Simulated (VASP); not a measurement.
# Sn8HO16 (a cell with a defect) in VASP: further runs, part 2 of 2

VASP 6.6.1. Earlier steps stand in the parts before.

**3. Single point, PBE+D3(BJ)**

File INCAR:

```
PREC = Accurate ; ENCUT = 520
EDIFF = 1E-6 ; ISMEAR = -1
SIGMA = 0.05 ; LREAL = Auto
LASPH = True ; NELM = 100
ALGO = Normal ; ISIF = 2
LWAVE = False ; LCHARG = False
GGA = PE ; IVDW = 12
NBANDS = 122 ; NELECT = 208.0
```

File KPOINTS:

```
regular mesh
0
Gamma
  2 2 2
```

File POSCAR:

```
Sn8HO16
1.0
   -4.7648180000     -4.7648180000      0.0000000000
    4.7648180000     -4.7648180000      0.0000000000
    0.0000000000      0.0000000000      6.4150000000
Sn O H
8 16 1
Direct
    0.0143441995      0.4985280655      0.2568459860
    0.4818980494      0.5058206840     -0.0056065472
    0.0033215330      0.4943014613      0.7403773967
    0.5080287432      0.4993337626      0.4951362432
    0.4961300725      0.0010236488      0.2451923617
    0.0026595979     -0.0108059741     -0.0066001559
    0.4989935607      0.0015980673      0.7438860483
   -0.0047026980     -0.0018822335      0.4938871395
    0.0029392518      0.1925561480      0.2409176929
   -0.0144110436      0.7997541564      0.2443066251
    0.1826031970      0.5127742550     -0.0054685892
    0.7985314444      0.4544318377      0.0055359314
    0.0048700706      0.1903004480      0.7466512860
   -0.0191056615      0.7975677140      0.7450339829
    0.2029517182      0.5073108774      0.5014232268
    0.8110292985      0.4867556326      0.4944752923
    0.5094631107      0.6941341726      0.2431329696
    0.4851751945      0.3082257287      0.2424589244
    0.6956240511      0.0231901827     -0.0036946220
    0.3056022287     -0.0132044918     -0.0067485581
    0.5183522225      0.6944420542      0.7477031956
    0.4921450305      0.3084198599      0.7477042868
    0.6906959510      0.0091570129      0.4934260327
    0.3010862115     -0.0094295312      0.4953378020
    0.7862477643      0.3079010573      0.0265607171
```

Potentials or basis: VASP PAW PBE potentials, release 64 (Sn_d, O, H).

The run is started by

```sh
> cat potpaw_PBE.64/Sn_d/POTCAR potpaw_PBE.64/O/POTCAR potpaw_PBE.64/H/POTCAR > POTCAR
> mpirun -np 1 vasp_std > vasp.out
```

OUTCAR:

```text
PREC = Accurate
   ENCUT = 520
   EDIFF = 1E-6
   ISMEAR = -1
   LREAL = Auto
   LASPH = True
   NELM = 100
   ISIF = 2
   GGA = PE
   IVDW = 12
   NELECT = 208.0
 IVDW          = 12

 ion  position               nearest neighbor table
   1  0.014  0.499  0.257-  15 2.02  11 2.03  10 2.04  16 2.05   9 2.07  12 2.19   3 3.10   3 3.31
                             2 3.57   4 3.66   8 3.70   8 3.70   6 3.71   4 3.74
[... 1213 lines left out ...]
  -------------------------------------------------------------------------------------
  Total      -1.83575    -5.68812    -0.28518     3.89041    -0.43955     0.14062
  in kB     -10.09728   -31.28673    -1.56857    21.39865    -2.41771     0.77344
  external pressure =      -14.32 kB  Pullay stress =        0.00 kB

 VOLUME and BASIS-vectors are now :
 -----------------------------------------------------------------------------
  energy-cutoff  :      520.00
  volume of cell :      291.29
      direct lattice vectors                 reciprocal lattice vectors
    -4.764818000 -4.764818000  0.000000000    -0.104935802 -0.104935802  0.000000000
     4.764818000 -4.764818000  0.000000000     0.104935802 -0.104935802  0.000000000
     0.000000000  0.000000000  6.415000000     0.000000000  0.000000000  0.155884645

 POSITION                                       TOTAL-FORCE (eV/Angst)
 -----------------------------------------------------------------------------------
      2.30705     -2.44374      1.64767         0.005013      0.067819     -0.006103
      0.11399     -4.70630      6.37903         0.065154      0.002347      0.001280
      2.33943     -2.37108      4.74952        -0.002075     -0.017364      0.003793
     -0.04143     -4.79990      3.17630         0.023209     -0.006376      0.018206
     -2.35909     -2.36885      1.57291        -0.001040     -0.014402      0.012761
      4.70066     -4.72600      6.37266        -0.024354     -0.015209      0.021150
[... 17 lines left out ...]
      3.28527     -6.15451      3.17759        -0.026553      0.017625      0.024357
     -2.27923     -5.21342      0.17039         0.043448      0.185959     -0.235009
 -----------------------------------------------------------------------------------
    total drift:                                0.006419     -0.014493     -0.009469

  FREE ENERGIE OF THE ION-ELECTRON SYSTEM (eV)
  ---------------------------------------------------
  free  energy   TOTEN  =      -165.3316142265 eV

  energy  without entropy=     -165.3316098906  energy(sigma->0) =     -165.33161206
```

stdout:

```text
POSCAR found type information on POSCAR SnO H
 POSCAR found :  3 types and      25 ions
 scaLAPACK will be used
 LDA part: xc-table for (Slater+PW92), standard interpolation
 POSCAR, INCAR and KPOINTS ok, starting setup
 FFT: planning ... GRIDC
 FFT: planning ... GRID_SOFT
 FFT: planning ... GRID
 WAVECAR not read
 entering main loop
 the old and the new charge density differ
 old charge density:   209.00000 new  208.00000
    0.309E+01
```

Run time: 8.4 min. Hardware: 1 thread of Intel Xeon Platinum 8259CL at 2.50GHz (Skylake/Cascade Lake), shared host; peak memory 0.44 GiB.

Results:

```yaml
Free_energy: -165.3316 eV
Largest_force: 0.303 eV/Å
Dispersion_energy_per_atom: -0.216 eV
```

Forces in eV/Å, atoms in the order of the input:
```
Sn   0.005  0.068 -0.006
Sn   0.065  0.002  0.001
Sn  -0.002 -0.017  0.004
Sn   0.023 -0.006  0.018
Sn  -0.001 -0.014  0.013
Sn  -0.024 -0.015  0.021
Sn  -0.006 -0.025  0.014
Sn  -0.044  0.008  0.032
O   -0.088 -0.055  0.035
O   -0.013  0.049  0.011
O    0.014  0.009  0.007
O    0.029  0.006 -0.052
O   -0.016 -0.022  0.028
O    0.004  0.023  0.025
O    0.002 -0.047 -0.014
O    0.013  0.056  0.005
O   -0.007 -0.058  0.006
O   -0.004  0.002 -0.002
O    0.046 -0.110  0.022
O   -0.037  0.010  0.015
O    0.015 -0.042  0.003
O    0.019  0.024  0.014
O   -0.011 -0.048  0.011
O   -0.027  0.018  0.024
H    0.043  0.186 -0.235
```

Levels at points of the mesh, in eV from the Fermi level:
| k point | band 101 | band 102 | band 103 | band 104 | band 105 | band 106 | band 107 | band 108 |
| --- | --- | --- | --- | --- | --- | --- | --- | --- |
| (0.00, 0.00, 0.00) | -1.23 | -1.18 | -1.15 | -0.56 | 0.56 | 4.05 | 4.12 | 4.16 |
| (0.50, 0.00, 0.00) | -1.33 | -1.25 | -0.98 | -0.85 | 2.55 | 2.66 | 4.64 | 4.67 |
| (0.00, 0.50, 0.00) | -1.28 | -1.20 | -1.13 | -0.86 | 2.64 | 2.71 | 4.54 | 4.91 |
| (0.50, 0.50, 0.00) | -1.10 | -1.05 | -1.00 | -0.96 | 3.54 | 3.65 | 3.84 | 3.88 |
| (0.00, 0.00, 0.50) | -1.18 | -1.14 | -1.01 | -0.88 | 3.04 | 3.10 | 4.33 | 4.40 |
| (0.50, 0.00, 0.50) | -1.04 | -0.96 | -0.89 | -0.89 | 3.61 | 3.70 | 3.88 | 4.00 |
| (0.00, 0.50, 0.50) | -1.14 | -0.99 | -0.96 | -0.88 | 3.84 | 3.86 | 3.90 | 3.94 |
| (0.50, 0.50, 0.50) | -1.20 | -1.16 | -1.11 | -1.09 | 4.51 | 4.61 | 4.75 | 4.87 |

Caveat: the k points lie up to 0.49 Å⁻¹ apart; the cell carries a net charge on a neutralising background, which shifts energy and pressure; the cell is charged against a uniform background, so pressure and absolute levels hang on convention; spin-orbit coupling is left out, which moves the levels of the heavy elements.
